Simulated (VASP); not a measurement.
# Si2C: single point with PBE

Si2C:

```
CELL_PARAMETERS angstrom
2.85984 0.00000 0.00000
-1.42992 2.47669 0.00000
0.00000 0.00000 7.06888
ATOMIC_POSITIONS crystal
Si 0.33333 0.66667 0.00000
Si 0.66667 0.33333 0.00000
C 0.00000 0.00000 0.50000
```

The cell was generated, and may not be a known phase.

| Quantity | Value |
| --- | --- |
| Program | VASP 6.6.1 |
| Task | single point |
| Functional | PBE |
| Potentials or basis | VASP PAW PBE potentials, release 64 (Si, C) |
| Cutoff | 600 eV |
| k mesh | 6 × 6 × 4 |
| Occupations | gaussian, width 0.1 eV |
| Spin | collinear spin |
| Starting moments | [0.0, 0.0, 1.0] μB |
| Dipole correction | no |
| Further INCAR settings | ALGO = Normal; EDIFF = 1e-06; NBANDS = 17 |

The pressure is 136.3 GPa, the net moment is 0.42 μB per cell and the site moments are Si +0.00; C +0.21 μB. The valence electrons inside the program's atomic spheres are Si 2.81; C 1.93.

Stress tensor (GPa, compression positive):
```
205.74   0.00   0.00
  0.00 205.74   0.00
  0.00   0.00  -2.46
```

Levels at points of the mesh, in eV from the Fermi level:
Spin up:
```csv
k point,band 4,band 5,band 6,band 7,band 8,band 9
"(0.00, 0.00, 0.00)",-1.14,1.14,1.14,2.98,2.98,3.23
"(0.50, 0.00, 0.00)",-2.13,-1.83,-1.52,-0.74,1.04,1.95
"(0.00, 0.00, 0.50)",-1.94,1.14,1.14,2.98,2.98,4.30
"(0.50, 0.00, 0.50)",-2.42,-1.83,-1.11,0.06,0.10,1.95
```
Spin down:
```tsv
k point	band 3	band 4	band 5	band 6	band 7	band 8	band 9	band 10
(0.00, 0.00, 0.00)	-6.23	-0.07	1.13	1.13	3.20	3.20	3.27	4.30
(0.50, 0.00, 0.00)	-7.17	-1.98	-1.83	-1.54	-0.35	1.97	2.16	2.55
(0.00, 0.00, 0.50)	-5.93	-1.02	1.13	1.13	3.20	3.20	4.29	4.29
(0.50, 0.00, 0.50)	-7.20	-2.31	-1.83	-1.10	0.08	1.36	2.15	2.55
```

Run time: 39 s on 1 thread of Intel Xeon 8481C (shared host), peak memory 0.21 GiB.

Caveat: the k points lie up to 0.42 Å⁻¹ apart; a moment this small can come from the mesh or the smearing.
